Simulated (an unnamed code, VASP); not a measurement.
CdS in VASP and in the unnamed code

The input POSCAR:

```
CdS
1.0
    4.1688380995      0.0000000000      0.0000000000
   -2.0844190498      3.6103196984      0.0000000000
    0.0000000000      0.0000000000      6.7796174100
Cd S
2 2
Direct
    0.6666666667      0.3333333333      0.5002243700
    0.3333333333      0.6666666667      0.0002243700
    0.6666666667      0.3333333333      0.8767756300
    0.3333333333      0.6666666667      0.3767756300
```

Contents of INCAR.step1:

```
SYSTEM = CdS
PREC = Accurate
ENCUT = 520
ISMEAR = -1
SIGMA = 0.01
LREAL = .FALSE.
LASPH = .TRUE.
NELM = 60
GGA = PE
ALGO = Normal
EDIFF = 1E-4
LWAVE = .TRUE.
LCHARG = .FALSE.
```

File INCAR.step2:

```
SYSTEM = CdS
PREC = Accurate
ENCUT = 520
EDIFF = 1E-7
ISMEAR = -1
SIGMA = 0.01
LREAL = .FALSE.
LASPH = .TRUE.
NELM = 60
ALGO = Normal
ISIF = 2
LWAVE = .FALSE.
LCHARG = .FALSE.
METAGGA = R2SCAN
LMIXTAU = .TRUE.
IBRION = 2
NSW = 80
EDIFFG = -0.02
ISTART = 1
```

KPOINTS

```
regular mesh
0
G
  9 9 5
  0 0 0
```

Input for the unnamed code:

```yaml
crystal:
  lattice:
    - [4.1688380995, 0.0, 0.0]
    - [-2.0844190498, 3.6103196984, 0.0]
    - [0.0, 0.0, 6.77961741]
  atoms:
    - { symbol: Cd, position: [0.6666666667, 0.3333333333, 0.50022437] }
    - { symbol: Cd, position: [0.3333333333, 0.6666666667, 0.00022437] }
    - { symbol: S, position: [0.6666666667, 0.3333333333, 0.87677563] }
    - { symbol: S, position: [0.3333333333, 0.6666666667, 0.37677563] }
kpoints:
  mp_grid: { grid: [9, 9, 5] }
scf:
  occupations: { method: fermi_dirac, width: 0.01 }
hamiltonian:
  xc: r2scan
  pseudopotentials: { kind: paw }
output:
  forces: true
  stress: true
  populations: true
  efg: { quadrupole_moments_barn: { S: -0.0694 }, contact_densities: true }
relax:
  f_tol: 0.02
  max_steps: 60
```

Alike in both runs: task relaxation of the atoms; functional r2SCAN; k mesh 9 × 9 × 5; occupations fermi-dirac, width 0.01 eV; no spin polarisation.

```csv
,VASP,unnamed code
version,VASP 6.6.1,unnamed code
potentials or method,"VASP PAW PBE potentials, release 64 (Cd, S)","plane-wave PAW, scalar-relativistic"
plane-wave cutoff (eV),520,500
valence electrons in the cell,36,52
```

|  | VASP | unnamed code | unnamed code less VASP |
| --- | --- | --- | --- |
| gap on the k mesh at the Fermi level, each at its own relaxed structure (eV) | 1.61 | 1.62 | +0.006 |

VASP's potentials were made for PBE, not for r2SCAN. VASP's potentials hold 36 valence electrons a cell and the unnamed code's 52, so a difference there can come from the potentials and not from the codes. The unnamed code's warnings: stress scf threshold loose.

Noted on VASP's run: the relaxation stopped at its first step, so nothing moved.

Cost of the runs:

- unnamed code: 102 s of wall time on 1 thread of an Arm Neoverse N1, started by `dft run input.yaml --threads 1 --pin off --max-ram 3072MiB --backend cpu --events-out ev --progress --plain --runs-dir out`.

Each run was timed once on a host shared with other jobs, which can slow it. The unnamed code's time covers its whole relaxation, of 2 steps. The unnamed code was a development build. These times show the scale of the cost.
